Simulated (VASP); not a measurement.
# Ta48N48F (a cell with a defect) in VASP: single point with PBEsol

Aim: the single point of Ta48N48F (a cell with a defect) with PBEsol.

All numbers are computed with VASP 6.6.1; they aren't measurements. Logs are shortened: lines on timing, memory, paths and dates and some standing lists are left out, and cuts for length are marked.

## 1. The cell of the first run

The cell holds a defect, 97 atoms: a = 10.357 Å, b = 10.357 Å, c = 11.584 Å, α = 90.00°, β = 90.00°, γ = 120.00°.

## 2. Single point, PBEsol

Input file INCAR:

```
  PREC = Accurate
  ENCUT = 520
  EDIFF = 1E-7
  ISMEAR = 1
  SIGMA = 0.1
  LREAL = Auto
  LASPH = T
  NELM = 100
  ALGO = Normal
  ISIF = 2
  LWAVE = F
  LCHARG = F
  GGA = PS
  NBANDS = 442
  KPAR = 2
  NCORE = 2
```

Input file KPOINTS:

```
Automatic mesh
0
Gamma
  2 2 2
```

Input file POSCAR:

```
Ta48N48F
1.0
   10.3566763500     -0.0000000600      0.0000000000
   -5.1783381300      8.9691448500      0.0000000000
    0.0000000000      0.0000000000     11.5835173000
Ta N F
48 48 1
Direct
    0.0000477465      0.0012558726      0.0007879898
    0.1669321483      0.3342414653      0.1250020429
    0.3329631113      0.1662644601      0.1250037474
    0.0000479924      0.0012556344      0.2492021428
    0.1672916971      0.3347768246      0.3741595010
    0.3333083871      0.1667549755      0.3745618530
    0.0000479639      0.0089797943      0.4906275376
    0.1669710967      0.3338727660      0.6250017639
    0.3318213015      0.1651552468      0.6250033493
    0.0000484303      0.0089742475      0.7593785680
    0.1672926832      0.3347798618      0.8758438887
    0.3333095773      0.1667584473      0.8754457308
    0.0000491636      0.5003109114      0.0002190213
    0.1663261768      0.8327539956      0.1250007091
    0.3337868798      0.6671915249      0.1250042325
    0.0000470440      0.5003087745      0.2497799893
    0.1670190656      0.8329329694      0.3752690511
    0.3344504535      0.6665919023      0.3745592217
    0.0000484893      0.4981403764      0.4994082278
    0.1759130877      0.8276035412      0.6250005598
    0.3365136394      0.6660395031      0.6250016132
    0.0000479921      0.4981366418      0.7505909222
    0.1670230244      0.8329358961      0.8747289228
    0.3344518971      0.6665960267      0.8754468466
    0.5001846633     -0.0000467370     -0.0000365443
    0.6663119351      0.3334563388      0.1250034790
    0.8331636154      0.1673586563      0.1249990258
    0.5001866970     -0.0000450872      0.2500410550
    0.6656440572      0.3321885816      0.3745590686
    0.8328046798      0.1675352210      0.3741576996
    0.5014789040      0.0002696969      0.4994810247
    0.6635794912      0.3295705036      0.6250022481
    0.8331261594      0.1669501326      0.6249993362
    0.5014800596      0.0002729926      0.7505216186
    0.6656438343      0.3321913736      0.8754471447
    0.8328070581      0.1675375624      0.8758419072
    0.4999124713      0.4998177193     -0.0000313212
    0.6671327494      0.8333488369      0.1250040133
    0.8337706543      0.6664769097      0.1250015437
    0.4999104625      0.4998161602      0.2500464735
    0.6667865150      0.8334947265      0.3745613722
    0.8330766456      0.6659613254      0.3752731744
    0.4986173520      0.4988385684      0.4994858112
    0.6682793793      0.8333851874      0.6250033552
    0.8241862031      0.6517418666      0.6249997006
    0.4986174454      0.4988409986      0.7505263120
    0.6667861107      0.8334972379      0.8754451538
    0.8330763852      0.6659624424      0.8747302788
    0.1963831773     -0.0006190836     -0.0000032840
    0.3029770983      0.3030586355      0.0002211755
    0.0000498868      0.1986892291      0.0010505842
    0.1963840078     -0.0006206586      0.2500057098
    0.3029759705      0.3030590632      0.2497851437
    0.0000474293      0.1986861198      0.2489485188
    0.1981097468      0.0022768744      0.4968597248
    0.3019684218      0.3022850124      0.4996966129
    0.0000498165      0.2022852644      0.4982576110
    0.1981168089      0.0022756540      0.7531435558
    0.3019693582      0.3022890794      0.7503089265
    0.0000482728      0.2022839465      0.7517418795
    0.1974156811      0.5008054521      0.0002358382
    0.3035511310      0.8033164755     -0.0003361383
    0.0000489631      0.6968758286     -0.0005875923
    0.1974150774      0.5008024445      0.2497716482
    0.3035513621      0.8033157161      0.2503412256
    0.0000479175      0.6968765087      0.2505881537
    0.1981667890      0.5004588042      0.4995777985
    0.3058895039      0.8025258971      0.4991314242
    0.0000488483      0.6930676628      0.5013317402
    0.1981677475      0.5004613336      0.7504251049
    0.3058903903      0.8025284719      0.7508679589
    0.0000507376      0.6930624748      0.7486702858
    0.6971204553      0.0001315359      0.0002191254
    0.8026797583      0.3034380489      0.0002329466
    0.4995614541      0.1964151976      0.0003385188
    0.6971207374      0.0001321084      0.2497825866
    0.8026807470      0.3034359915      0.2497701689
    0.4995583218      0.1964111963      0.2496696779
    0.6981283368      0.0003663186      0.4996961158
    0.8019303659      0.3023401170      0.4995776395
    0.4987583258      0.1954793314      0.4997707988
    0.6981302105      0.0003709725      0.7503072990
    0.8019311884      0.3023411622      0.7504229784
    0.4987558116      0.1954795937      0.7502365024
    0.6965467630      0.4998128621     -0.0003342765
    0.8037118500      0.8030475904     -0.0000012290
    0.5005360219      0.6969004638      0.0003381183
    0.6965454341      0.4998139053      0.2503424791
    0.8037127993      0.8030436674      0.2500073506
    0.5005365473      0.6969012545      0.2496713641
    0.6942049264      0.4966818593      0.4991336395
    0.8019851469      0.8042160306      0.4968632103
    0.5013376806      0.6967677399      0.4997720813
    0.6942061441      0.4966869499      0.7508695480
    0.8019807018      0.8042033394      0.7531428340
    0.5013384141      0.6967712255      0.7502345881
    0.0000509139     -0.1210573451      0.6250020455
```

Potentials or basis: VASP PAW PBE potentials, release 64 (Ta_pv, N, F).

The run is started by

```console
cat potpaw_PBE.64/Ta_pv/POTCAR potpaw_PBE.64/N/POTCAR potpaw_PBE.64/F/POTCAR > POTCAR
mpirun -np 8 vasp_std > vasp.out
```

OUTCAR:

```text
PREC = Accurate
   ENCUT = 520
   EDIFF = 1E-7
   ISMEAR = 1
   LREAL = Auto
   LASPH = T
   NELM = 100
   ISIF = 2
   GGA = PS

 ion  position               nearest neighbor table
   1  0.000  0.001  0.001-  86 2.04  49 2.04  51 2.04  10 2.80   4 2.88  38 3.31   3 3.31  27 3.32
                             2 3.32  12 3.32  47 3.32  36 3.32  11 3.32  39 3.33  14 3.33  48 3.34
   2  0.167  0.334  0.125-  54 2.14  51 2.14  61 2.15  64 2.15  50 2.15  53 2.15   5 2.89  11 2.89
                            15 2.99  27 2.99   3 3.00   4 3.32   1 3.32  16 3.32  13 3.32  37 3.32
   3  0.333  0.166  0.125-  78 2.15  75 2.15  53 2.15  50 2.15  52 2.15  49 2.15  12 2.89   6 2.89
                            26 2.99  14 2.99   2 3.00   4 3.31   1 3.31  28 3.32  25 3.32  37 3.32
   4  0.000  0.001  0.249-  89 2.04  52 2.04  54 2.04   7 2.80   1 2.88  38 3.31   3 3.31   2 3.32
                            27 3.32   6 3.32  41 3.32   5 3.32  30 3.32  39 3.33  14 3.33  17 3.34
   5  0.167  0.335  0.374-  57 2.14  64 2.14  67 2.15  53 2.15  56 2.15  54 2.16   2 2.89   8 2.91
                            18 2.98   6 3.00  30 3.00   7 3.22  19 3.30  43 3.31  40 3.31  16 3.31
   6  0.333  0.167  0.375-  55 2.12  81 2.15  78 2.15  53 2.15  56 2.15  52 2.15   3 2.89   9 2.90
                            29 2.98  17 2.99   5 3.00   7 3.28  43 3.31  40 3.32  28 3.32   4 3.32
   7  0.000  0.009  0.491-  57 2.00  97 2.06  55 2.09  92 2.09   4 2.80  10 3.11   5 3.22  30 3.22
                             6 3.28  41 3.28  33 3.30   8 3.30  42 3.35  17 3.35  44 3.36   9 3.36
   8  0.167  0.334  0.625-  56 2.15  59 2.15  67 2.15  70 2.15  60 2.16  57 2.16  11 2.91   5 2.91
                            21 2.98   9 2.99  33 2.99   7 3.30  10 3.30  22 3.31  19 3.31  43 3.31
   9  0.332  0.165  0.625-  58 2.15  55 2.15  84 2.16  81 2.16  56 2.16  59 2.16   6 2.90  12 2.90
[... 125 lines left out ...]
  95  0.802  0.804  0.753-  10 2.09  47 2.12  48 2.14  44 2.15  45 2.26
  96  0.501  0.697  0.750-  46 2.04  21 2.14  47 2.15  24 2.16  44 2.16
  97  0.000  0.879  0.625-  10 2.06   7 2.06  20 2.14  45 2.14

  LATTYP: Found a hexagonal cell.
 ALAT       =    10.3566763500
 C/A-ratio  =     1.1184589446

  Lattice vectors:

 A1 = (  10.3566763500,  -0.0000000600,   0.0000000000)
 A2 = (  -5.1783381300,   8.9691448500,   0.0000000000)
 A3 = (   0.0000000000,   0.0000000000,  11.5835173000)

Analysis of symmetry for initial positions (statically):
=====================================================================
 Subroutine PRICEL returns:
 Original cell was already a primitive cell.

 Routine SETGRP: Setting up the symmetry group for a
 hexagonal supercell.

 Subroutine GETGRP returns: Found  2 space group operations
 (whereof  1 operations were pure point group operations)
 out of a pool of 24 trial point group operations.

[... 268 lines left out ...]
   NUPDOWN=      -1.0000    fix difference up-down
   EMIN   =  10.00;   EMAX   =-10.00  energy-range for DOS
   EFERMI =   0.00;   METHOD = LEGACY
   ISMEAR =     1;   SIGMA  =   0.10  broadening in eV -4-tet -1-fermi 0-gaus
   EFERMI_NEDOS =   21; number of points for ismear=-14 and -15
   IALGO  =     38    algorithm
   IMIX   =      4    mixing-type and parameters
     AMIX     =   0.40;   BMIX     =  1.00
     AMIX_MAG =   1.60;   BMIX_MAG =  1.00
  volume/ion in A,a.u.               =      11.09        74.86
  Fermi-wavevector in a.u.,A,eV,Ry     =   1.467477  2.773130 29.300011  2.153490
  Thomas-Fermi vector in A             =   2.583090
   LORBIT       =      0    0 simple, 1 ext, 2 COOP (PROOUT), +10 PAW based schemes
   GGA     = PS    functional components
   LHFCALC =     F    Hartree Fock is set to
   AEXX    =    0.0000 exact exchange contribution
   IVDW    =     0    specifies the selected vdW correction
   LEPSILON=     F    determine dielectric tensor
   LRPA    =     F    only Hartree local field effects (RPA)
 non-spin polarized calculation
 Methfessel and Paxton  Order N= 1 SIGMA  =   0.10
  energy-cutoff  :      520.00
  volume of cell :     1076.00
 maximum number of plane-waves:     29004
 NGX is ok and might be reduce to    80

 number of electron     774.9999986 magnetization

 Free energy of the ion-electron system (eV)
  ---------------------------------------------------
  ext. energy  EPLUGINS =         0.00000000
  ---------------------------------------------------
  free energy    TOTEN  =     -1145.38252228 eV

  energy without entropy =    -1145.37700447  energy(sigma->0) =    -1145.38068301

 E-fermi :   8.4927     XC(G=0): -13.2585

 val. band max:        8.4847766906   @ k =   0.5000   0.0000   0.5000
 cond. band min:       8.4967286980   @ k =   0.0000   0.5000   0.0000
 fundamental gap:      0.0119520073
 Fermi energy:         8.4927282048

 k-point     1 :       0.0000    0.0000    0.0000
  band No.  band energies     occupation
      1     -28.2131      2.00000
      2     -28.1784      2.00000
      3     -28.1394      2.00000
      4     -28.1381      2.00000
      5     -28.1099      2.00000
      6     -28.0544      2.00000
[... 2401 lines left out ...]
    398       9.3968     -0.00000
    399       9.4100     -0.00000
 [bands above 399 left out]

------------------------ aborting loop because EDIFF is reached ----------------------------------------

  FORCE on cell =-STRESS in cart. coord.  units (eV):
  Direction    XX          YY          ZZ          XY          YZ          ZX
  --------------------------------------------------------------------------------------
  -------------------------------------------------------------------------------------
  Total       17.7696401     20.2158452     21.3007863     -2.1184757     -0.0002089      0.0001207
  in kB       26.4592373     30.1016702     31.7171623     -3.1544393     -0.0003110      0.0001798
  external PRESSURE =      29.4260233 kB  Pullay stress =       0.0000000 kB

 VOLUME and BASIS-vectors are now :
 -----------------------------------------------------------------------------
  energy-cutoff  :      520.00
  volume of cell :     1076.00
      direct lattice vectors                 reciprocal lattice vectors
    10.356676350 -0.000000060  0.000000000     0.096556074  0.055746674  0.000000000
    -5.178338130  8.969144850  0.000000000     0.000000001  0.111493350  0.000000000
     0.000000000  0.000000000 11.583517300     0.000000000  0.000000000  0.086329564

 POSITION                                       TOTAL-FORCE (eV/Angst)
 -----------------------------------------------------------------------------------
     -0.00601      0.01126      0.00913        -0.001184      0.002051     -0.001446
     -0.00195      2.99786      1.44796        -0.000085      0.000745      0.001284
      2.58742      1.49125      1.44798        -0.000701      0.000781      0.001384
     -0.00601      0.01126      2.88664        -0.000858      0.001486      0.004204
     -0.00100      3.00266      4.33408         0.003433      0.001201     -0.002358
      2.58845      1.49565      4.33874         0.000901      0.004104     -0.005776
[... 89 lines left out ...]
      1.58408      6.24944      8.69036        -0.001048      0.006389      0.000432
     -4.55093      7.88336      7.23972         0.011778     -0.020400      0.000870
 -----------------------------------------------------------------------------------
    total drift:                                0.799144      0.453865     -0.007903

  FREE ENERGIE OF THE ION-ELECTRON SYSTEM (eV)
  ---------------------------------------------------
  free  energy   TOTEN  =     -1145.3825222811 eV

  energy  without entropy=    -1145.3770044687  energy(sigma->0) =    -1145.38068301
```

Wall time 23 min (8 MPI ranks of Intel Xeon Platinum 8488C (Sapphire Rapids), shared host); peak memory 0.75 GiB.

What came out:

| Quantity | Value |
| --- | --- |
| Free energy | -1145.3825 eV |
| Pressure | 2.9 GPa |
| Largest force | 0.062 eV/Å |
| Band gap on the k mesh | zero (an odd number of electrons rules out a gap without spin polarisation) |

Forces on the atoms (eV/Å):
```
Ta  -0.001  0.002 -0.001
Ta   0.000  0.001  0.001
Ta  -0.001  0.001  0.001
Ta  -0.001  0.001  0.004
Ta   0.003  0.001 -0.002
Ta   0.001  0.004 -0.006
Ta  -0.008  0.013 -0.060
Ta  -0.002 -0.005  0.002
Ta  -0.003  0.000  0.001
Ta  -0.008  0.014  0.060
Ta   0.003  0.003  0.001
Ta   0.001  0.004  0.001
Ta   0.001 -0.002  0.000
Ta   0.002 -0.002  0.001
Ta   0.001  0.001  0.001
Ta   0.000  0.000  0.000
Ta   0.000 -0.002  0.003
Ta   0.001 -0.003 -0.002
Ta   0.004 -0.008 -0.004
Ta   0.026  0.000  0.001
Ta  -0.004 -0.001  0.000
Ta   0.004 -0.007  0.002
Ta   0.000 -0.003 -0.004
Ta   0.001 -0.002 -0.001
Ta   0.000  0.001 -0.003
Ta  -0.001  0.000  0.001
Ta  -0.001  0.000  0.001
Ta   0.001  0.001  0.003
Ta   0.002 -0.002 -0.002
Ta  -0.003 -0.002 -0.002
Ta   0.001  0.000 -0.005
Ta   0.002  0.003  0.000
Ta   0.006  0.000  0.002
Ta   0.001  0.001  0.003
Ta   0.001 -0.001 -0.001
Ta  -0.004 -0.001  0.001
Ta  -0.001  0.001 -0.003
Ta   0.000  0.001  0.001
Ta   0.001 -0.003  0.001
Ta  -0.001  0.000  0.003
Ta  -0.004  0.001 -0.006
Ta   0.002 -0.001  0.003
Ta   0.000 -0.001 -0.005
Ta   0.002  0.002  0.001
Ta  -0.013 -0.022  0.001
Ta  -0.001 -0.001  0.003
Ta  -0.004  0.001  0.001
Ta   0.002 -0.001 -0.004
N    0.005 -0.002 -0.001
N   -0.002 -0.004  0.002
N   -0.002  0.003 -0.003
N    0.004 -0.001  0.001
N   -0.002 -0.005 -0.002
N   -0.001  0.002  0.003
N   -0.003 -0.007  0.007
N   -0.002 -0.006  0.000
N   -0.011  0.020  0.006
N   -0.005 -0.006 -0.007
N   -0.002 -0.006  0.001
N   -0.011  0.019 -0.005
N    0.004  0.000  0.000
N   -0.003 -0.004 -0.001
N   -0.003  0.005 -0.001
N    0.003  0.001 -0.001
N   -0.003 -0.004  0.001
N   -0.003  0.005  0.001
N    0.005  0.002  0.001
N    0.001 -0.004 -0.009
N   -0.008  0.014  0.000
N    0.005  0.002  0.000
N    0.002 -0.005  0.010
N   -0.008  0.014  0.000
N    0.005  0.000  0.002
N   -0.002 -0.003  0.000
N   -0.003  0.004  0.001
N    0.005 -0.001 -0.002
N   -0.002 -0.003 -0.001
N   -0.003  0.004 -0.001
N    0.007 -0.001  0.000
N   -0.004 -0.004  0.001
N   -0.005  0.004  0.000
N    0.006 -0.002  0.001
N   -0.004 -0.004  0.000
N   -0.005  0.004  0.000
N    0.005  0.001 -0.001
N   -0.001 -0.005 -0.001
N   -0.002  0.005  0.001
N    0.005  0.001  0.001
N   -0.001 -0.004  0.001
N   -0.002  0.004 -0.001
N    0.003 -0.003 -0.009
N    0.008 -0.001  0.007
N   -0.001  0.006  0.000
N    0.003 -0.004  0.010
N    0.008  0.001 -0.007
N   -0.001  0.006  0.000
F    0.012 -0.020  0.001
```

Caveat: the PAW data sets were made with another functional, which shifts forces and pressure a little; spin-orbit coupling is left out, which moves the levels of the heavy elements; an odd number of electrons without spin polarisation forces a metal; a magnetic or distorted state may lie lower.
